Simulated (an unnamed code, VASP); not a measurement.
**One calculation of Lu, two programs**

```
CELL_PARAMETERS angstrom
-1.93924 1.93924 1.93924
1.93924 -1.93924 1.93924
1.93924 1.93924 -1.93924
ATOMIC_POSITIONS crystal
Lu 0.00000 0.00000 0.00000
```

Alike in both runs: task relaxation of cell and atoms; functional PBE; k mesh 14 × 14 × 14; occupations fermi-dirac, width 0.1 eV; no spin polarisation.

```csv
,VASP,unnamed code
version,VASP 6.6.1,unnamed code
potentials or method,"VASP PAW PBE potentials, release 64 (Lu)","PAW with the unnamed code's default frozen-core files, scalar-relativistic"
plane-wave cutoff (eV),600,420
valence electrons in the cell,25,25
```

|  | VASP | unnamed code | unnamed code less VASP |
| --- | --- | --- | --- |
| relaxed volume (Å³/atom) | 29.81 | 29.67 | -0.133 |
| relaxed length of the cell vector where the two differ most in proportion (Å) | 3.383 | 3.378 | -0.0050 |

Neither program's run includes spin-orbit coupling.

Cost of the runs:

- unnamed code: 6 s of wall time on 1 thread of an Intel Xeon Platinum 8488C (Sapphire Rapids), started by `dft run input.yaml --threads 1 --pin off --max-ram 2048MiB --backend cpu --events-out ev --progress --plain --runs-dir out`.

Each time is that of a single run on a host shared with other jobs, which can slow it. The unnamed code's time covers its whole relaxation, of 3 steps. The unnamed code was a development build.
